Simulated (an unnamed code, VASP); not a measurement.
# Al in VASP and in the unnamed code

```
Al
1.0
     0.00000    1.99178    1.99178
     1.99178    0.00000    1.99178
     1.99178    1.99178    0.00000
Al
1
Direct
  0.00000 0.00000 0.00000
```

Alike in both runs: functional LDA; k mesh 18 × 18 × 18; occupations gaussian, width 0.1 eV; no spin polarisation.

The unnamed code relaxed the structure, and its values are those at the end. VASP's run is a single point on that final structure, the one shown.

|  | VASP | unnamed code |
| --- | --- | --- |
| version | VASP 6.6.1 | unnamed code |
| potentials or method | VASP PAW LDA potentials, release 64 (Al), cutoff 500 eV | scalar-relativistic, plane waves, PAW |
| valence electrons in the cell | 3 | 3 |

```csv
,VASP,unnamed code,unnamed code less VASP
gap on the k mesh at the Fermi level (eV),none,none,-
pressure (GPa),0.1,0.0,-0.09
```

LDA's correlation is that of Perdew and Zunger in VASP and of Perdew and Wang (1992) in the unnamed code. A gap of «none» marks a metal or a gap that the smearing closes.

Time and hardware:

|  | VASP | unnamed code |
| --- | --- | --- |
| wall time | not given | 0.88 s |
| run on | 1 core | 8 threads |
| processor | Intel Xeon Platinum 8488C (Sapphire Rapids) | Intel Xeon Platinum 8488C (Sapphire Rapids) |
| launch command | `mpirun -np 1 vasp_std > vasp.out` | `dft run input.yaml --threads 8 --pin off --max-ram 24576MiB --backend cpu --events-out ev --progress --plain --runs-dir out` |

Each time is that of a single run on a host shared with other jobs, which can slow it. The unnamed code's time covers its whole relaxation, of 4 steps. The unnamed code was a development build. These times show the scale of the cost.
